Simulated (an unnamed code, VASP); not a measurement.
**Cs in VASP and in the unnamed code**

```
CELL_PARAMETERS angstrom
0.00000 3.10158 3.10158
3.10158 0.00000 3.10158
3.10158 3.10158 0.00000
ATOMIC_POSITIONS crystal
Cs 0.00000 0.00000 0.00000
```

Change from the starting cell: volume scaled by 0.512, to set the pressure.

Alike in both runs: task single point; functional PBE; k mesh 11 × 11 × 11; occupations fermi-dirac, width 0.08 eV; no spin polarisation.

|  | VASP | unnamed code |
| --- | --- | --- |
| version | VASP 6.6.1 | unnamed code |
| potentials or method | VASP PAW PBE potentials, release 64 (Cs_sv) | PAW with the unnamed code's default frozen-core files, scalar-relativistic |
| plane-wave cutoff (eV) | 520 | 420 |
| valence electrons in the cell | 9 | 9 |

```csv
,VASP,unnamed code,unnamed code less VASP
pressure (GPa),3.3,3.3,0.00
```

Neither program's run includes spin-orbit coupling.

Time and hardware:

|  | VASP | unnamed code |
| --- | --- | --- |
| wall time | not given | 2.1 s |
| run on | 1 core | 1 thread |
| processor | Intel Xeon 6975P-C (Granite Rapids) | Intel Xeon 6975P-C (Granite Rapids) |
| launch command | `mpirun -np 1 vasp_std > vasp.out` | `dft run input.yaml --threads 1 --pin off --max-ram 3584MiB --backend cpu --events-out ev --progress --plain --runs-dir out` |

Each run was timed once on a host shared with other jobs, which can slow it. A time includes anything else that the run computed. The unnamed code was a development build.
